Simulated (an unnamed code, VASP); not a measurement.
# One calculation of As, two programs

```xyz
4
Lattice="4.6872 0.0000 0.0000 0.0000 3.6339 0.0000 0.0000 0.0000 28.2704" Properties=species:S:1:pos:R:3 pbc="T T T"
As    0.3375    0.0000   10.6853
As    2.0060    1.8169   10.6853
As    2.6811    1.8169    8.3147
As    4.3496    0.0000    8.3147
```

Change from the starting cell: uniaxial_x strain -2.5%.

Alike in both runs: task single point; functional HSE06; k mesh 4 × 6 × 1; no spin polarisation.

|  | VASP | unnamed code |
| --- | --- | --- |
| version | VASP 6.6.1 | unnamed code |
| potentials or method | VASP PAW PBE potentials, release 64 (As) | plane waves, PAW |
| plane-wave cutoff (eV) | 520 | 420 |
| occupations | gaussian, width 0.01 eV | fixed |
| valence electrons in the cell | 20 | 60 |

```csv
,VASP,unnamed code,unnamed code less VASP
gap on the k mesh at the Fermi level (eV),1.39,1.38,-0.001
rms of the force components (eV/Å),0.062,0.057,-0.0054
```

Atom by atom the forces differ by 0.009 eV/Å (rms over components). VASP's potentials hold 20 valence electrons a cell and the unnamed code's 60, so a difference there can come from the potentials and not from the codes. The unnamed code's warnings: stress exchange threshold loose, stress scf threshold loose.

How long it took:

|  | VASP | unnamed code |
| --- | --- | --- |
| wall time | not given | 179 s |
| run on | 1 core | 4 threads |
| processor | Intel Xeon (Emerald Rapids) | AMD EPYC 9R45 (Zen 5) |
| launch command | `mpirun -np 1 vasp_std > vasp.out` | `dft run input.yaml --threads 4 --pin off --max-ram 5529MiB --backend cpu --events-out ev --progress --plain --runs-dir out` |

Each run was timed once on a shared host, so it is rough. A run may also have computed things that aren't shown. The unnamed code was a development build.
